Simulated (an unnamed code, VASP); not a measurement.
This is a calculation of AgRh for VASP 6.6.1.

File INCAR:

```
PREC = Accurate ; ENCUT = 520
EDIFF = 1E-6 ; ISMEAR = -1
SIGMA = 0.05 ; LREAL = F
LASPH = T ; NELM = 100
ALGO = Fast ; ISIF = 2
LWAVE = F ; LCHARG = T
GGA = PE ; LELF = T
LVHAR = T ; NBANDS = 20
```

File KPOINTS:

```
Automatic mesh
0
Gamma
  11 11 6
```

Contents of POSCAR:

```
AgRh
1.0
    2.7775881998      0.0000000000      0.0000000000
   -1.3887940999      2.4054619423      0.0000000000
    0.0000000000      0.0000000000      4.8086020000
Ag Rh
1 1
Direct
   -0.0272880000     -0.0047970000      0.5034490000
    0.6713290000      0.3145220000     -0.0088590000
```

Potentials or basis: VASP PAW PBE potentials, release 64 (Ag, Rh_pv).

Command:

```sh
$ cat potpaw_PBE.64/Ag/POTCAR potpaw_PBE.64/Rh_pv/POTCAR > POTCAR
$ mpirun -np 1 vasp_std > vasp.out
```

**Question.** Set up the same calculation for the unnamed code. Potentials there: unnamed-code PAW.

**Answer.** As run (the cutoff follows the program's own potentials):

input.yaml

```yaml
crystal:
  lattice:
    - [2.7775881998, 0.0, 0.0]
    - [-1.3887940999, 2.4054619423, 0.0]
    - [0.0, 0.0, 4.808602]
  atoms:
    - { symbol: Ag, position: [-0.027288, -0.004797, 0.503449] }
    - { symbol: Rh, position: [0.671329, 0.314522, -0.008859] }
hamiltonian:
  xc: pbe
  pseudopotentials: { kind: paw }
kpoints:
  mp_grid: { grid: [11, 11, 6] }
scf:
  occupations: { method: fermi_dirac, width: 0.05 }
output:
  forces: true
  stress: true
  eigenvalues: true
```

Potentials or basis: unnamed-code PAW.

Run with:

```sh
$ dft run input.yaml --threads 2 --pin off --max-ram 5120MiB --backend cpu --events-out ev --progress --plain --runs-dir out
```

Both were run:

|  | VASP | unnamed code | unnamed code less VASP |
| --- | --- | --- | --- |
| gap on the k mesh at the Fermi level (eV) | none | none | - |
| pressure (GPa) | -2.0 | -1.9 | +0.12 |
| traceless stress, the component that is largest in VASP (GPa) | -0.59 | -0.59 | +0.004 |
| rms of the force components (eV/Å) | 0.250 | 0.251 | +0.0006 |

Atom by atom the forces differ by 0.001 eV/Å (rms over components). A gap of «none» marks a metal or a gap that the smearing closes. VASP's potentials hold 26 valence electrons a cell and the unnamed code's 36, so a difference there can come from the potentials and not from the codes.

Time and hardware:

|  | VASP | unnamed code |
| --- | --- | --- |
| wall time | not given | 11 s |
| run on | 1 core | 2 threads |
| processor | Intel Xeon 8259CL | Arm Neoverse V1 |
| launch command | `mpirun -np 1 vasp_std > vasp.out` | `dft run input.yaml --threads 2 --pin off --max-ram 5120MiB --backend cpu --events-out ev --progress --plain --runs-dir out` |

Each time is that of a single run on a host shared with other jobs, which can slow it. A run may also have computed things that aren't shown. The unnamed code was a development build.
